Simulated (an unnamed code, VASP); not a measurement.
# SiO2: VASP beside the unnamed code

Contents of POSCAR:

```
SiO2
1.0
    4.9073722603      0.0000000000      0.0000000000
   -2.4536861301      4.2499090433      0.0000000000
    0.0000000000      0.0000000000      5.4007330117
Si O
3 6
Direct
    0.4672674269      0.0000000000      0.6666666667
    0.0000000000      0.4672674269      0.3333333333
    0.5327325731      0.5327325731      0.0000000000
    0.2719602709      0.4127500010      0.2177021824
    0.5872499990     -0.1407897301      0.8843688490
    1.1407897301      0.7280397291      0.5510355157
    0.4127500010      0.2719602709      0.7822978176
   -0.1407897301      0.5872499990      0.1156311510
    0.7280397291      1.1407897301      0.4489644843
```

INCAR.step1

```
PREC = Accurate
ENCUT = 600
ISMEAR = 0
SIGMA = 0.02
LREAL = False
LASPH = True
NELM = 100
GGA = PE
ALGO = Normal
EDIFF = 1E-4
LWAVE = True
LCHARG = False
```

The input INCAR.step2:

```
PREC = Accurate
ENCUT = 600
EDIFF = 1E-7
ISMEAR = 0
SIGMA = 0.02
LREAL = False
LASPH = True
NELM = 100
ALGO = Normal
ISIF = 3
LWAVE = False
LCHARG = False
METAGGA = R2SCAN
LMIXTAU = True
IBRION = 2
NSW = 100
EDIFFG = -0.005
ISTART = 1
```

Contents of KPOINTS:

```
Automatic mesh
0
Gamma
  6 6 4
```

Input for the unnamed code:

```yaml
crystal:
  lattice:
    - [4.9073722981, 0.0, 0.0]
    - [-2.453686149, 4.249909076, 0.0]
    - [0.0, 0.0, 5.4007329724]
  atoms:
    - { symbol: Si, position: [0.4672674293, 0.0, 0.6666666667] }
    - { symbol: Si, position: [0.0, 0.4672674293, 0.3333333333] }
    - { symbol: Si, position: [0.5327325707, 0.5327325707, 0.0] }
    - { symbol: O, position: [0.2719602676, 0.4127500027, 0.2177021817] }
    - { symbol: O, position: [0.5872499973, -0.1407897351, 0.8843688484] }
    - { symbol: O, position: [1.1407897351, 0.7280397324, 0.551035515] }
    - { symbol: O, position: [0.4127500027, 0.2719602676, 0.7822978183] }
    - { symbol: O, position: [-0.1407897351, 0.5872499973, 0.1156311516] }
    - { symbol: O, position: [0.7280397324, 1.1407897351, 0.448964485] }
basis:
  ecutwfc: 500
kpoints:
  mp_grid: { grid: [6, 6, 4] }
hamiltonian:
  xc: r2scan
scf:
  occupations: { method: gaussian, width: 0.02 }
output:
  forces: true
  stress: true
  eigenvalues: true
  write_density: true
  write_potential: true
  elf: true
  volumetric_format: npy
relax:
  adjacent_minimum: "off"
  f_tol: 0.005
  max_steps: 80
  cell: { stress_tol: 0.05 }
```

Alike in both runs: task relaxation of cell and atoms; functional r2SCAN; k mesh 6 × 6 × 4; occupations gaussian, width 0.02 eV; no spin polarisation.

```csv
,VASP,unnamed code
version,VASP 6.6.1,unnamed code
potentials or method,"VASP PAW PBE potentials, release 64 (Si, O), cutoff 600 eV","scalar-relativistic, plane waves, PAW"
valence electrons in the cell,48,48
```

```tsv
	VASP	unnamed code	unnamed code less VASP
gap on the k mesh at the Fermi level, each at its own relaxed structure (eV)	6.61	6.60	-0.009
relaxed volume (Å³/atom)	12.60	12.62	+0.020
relaxed cell length with the largest relative difference (Å)	4.915	4.921	+0.0053
```

VASP's potentials were made for PBE, not for r2SCAN.

Cost of the runs:

- unnamed code: 58 s of wall time on 2 threads of an AMD EPYC 7R43 (Zen 3), started by `dft run input.yaml --threads 2 --pin off --max-ram 5120MiB --backend cpu --events-out ev --progress --plain --runs-dir out`.

Each run was timed once on a shared host, so it is rough. The unnamed code's time covers its whole relaxation, of 5 steps. The unnamed code was a development build. These times show the scale of the cost.
